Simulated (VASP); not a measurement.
A run of VASP 6.6.1:

Contents of INCAR:

```
PREC = Accurate
ENCUT = 600
EDIFF = 1E-6
ISMEAR = 0
SIGMA = 0.2
LREAL = F
LASPH = T
NELM = 120
ALGO = Normal
ISIF = 2
LWAVE = F
LCHARG = F
GGA = PE
NBANDS = 19
GGA_COMPAT = F
```

File KPOINTS:

```
Automatic mesh
0
Gamma
  4 4 3
```

Contents of POSCAR:

```
MgBeS3
1.0
    4.7875478171      0.0000000000      0.0000000000
    0.0000000000      4.7875478171      0.0000000000
    0.0000000000      0.0000000000      3.9103861731
Mg Be S
1 1 3
Direct
    0.0000000000      0.0000000000      0.5000000000
    0.5000000000      0.5000000000      0.5000000000
    0.0000000000      0.5000000000      0.0000000000
    0.5000000000      0.0000000000      0.0000000000
    0.5000000000      0.5000000000      0.0000000000
```

Potentials or basis: VASP PAW PBE potentials, release 64 (Mg, Be, S).

Command:

```sh
$ cat potpaw_PBE.64/Mg/POTCAR potpaw_PBE.64/Be/POTCAR potpaw_PBE.64/S/POTCAR > POTCAR
$ mpirun -np 1 vasp_std > vasp.out
```

Hardware: 1 thread of Intel(R) Xeon(R) Processor (Emerald Rapids), with other jobs on the host.

Problem. Estimate the wall time of this run.

Solution. It took 26 s on 1 thread of Intel(R) Xeon(R) Processor (Emerald Rapids), with other jobs on the host, peak memory 0.23 GiB. Counts: scf iterations 13, k points 12.
